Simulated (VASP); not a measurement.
Set up this calculation in VASP 6.6.1, as the native input.

```yaml
Task: single point
Functional: PBEsol
Potentials_or_basis: VASP PAW PBE potentials, release 64 (Hf_pv, N)
Cutoff: 520 eV
k_mesh: 22 × 22 × 22
Occupations: gaussian, width 0.15 eV
Spin: no spin polarisation
Dipole_correction: no
Further_INCAR_settings: ALGO = Normal; EDIFF = 1e-06; NBANDS = 14
```

The structure of HfN lies in POSCAR:

```
HfN
1.0
    0.0000000000      2.2676565759      2.2676565759
    2.2507757577      0.0168808182      2.2507757577
    2.2507757577      2.2507757577      0.0168808182
Hf N
1 1
Direct
    0.0000000000      0.0000000000      0.0000000000
    0.5000000000      0.5000000000      0.5000000000
```

This cell differs from its parent crystal: strain +0.0150 x Voigt [0, 0, 0, 1, 0, 0].

One way to write it, as run:

INCAR

```
SYSTEM = HfN
PREC = Accurate ; ENCUT = 520
EDIFF = 1E-6 ; ISMEAR = 0
SIGMA = 0.15 ; LREAL = .FALSE.
LASPH = .TRUE. ; NELM = 80
ALGO = Normal ; ISIF = 2
LWAVE = .FALSE. ; LCHARG = .TRUE.
GGA = PS ; LELF = .TRUE.
LVHAR = .TRUE. ; NBANDS = 14
```

KPOINTS

```
Automatic mesh
0
G
  22 22 22
  0 0 0
```

Potentials or basis: VASP PAW PBE potentials, release 64 (Hf_pv, N).

Run with:

```bash
$ cat potpaw_PBE.64/Hf_pv/POTCAR potpaw_PBE.64/N/POTCAR > POTCAR
$ mpirun -np 1 vasp_std > vasp.out
```

Results of the run:

* Pressure: -2.2 GPa
* Band gap on the k mesh: zero (an odd number of electrons rules out a gap without spin polarisation)

Caveat: the cell differs from its parent crystal (strain +0.0150 x Voigt [0, 0, 0, 1, 0, 0]); the PAW data sets were made with another functional, which shifts forces and pressure a little; spin-orbit coupling is left out, which moves the levels of the heavy elements; an odd number of electrons without spin polarisation forces a metal; a magnetic or distorted state may lie lower.

It took 3 min on 1 thread of Intel(R) Xeon(R) Platinum 8488C (Sapphire Rapids), on a shared host, peak memory 0.58 GiB.
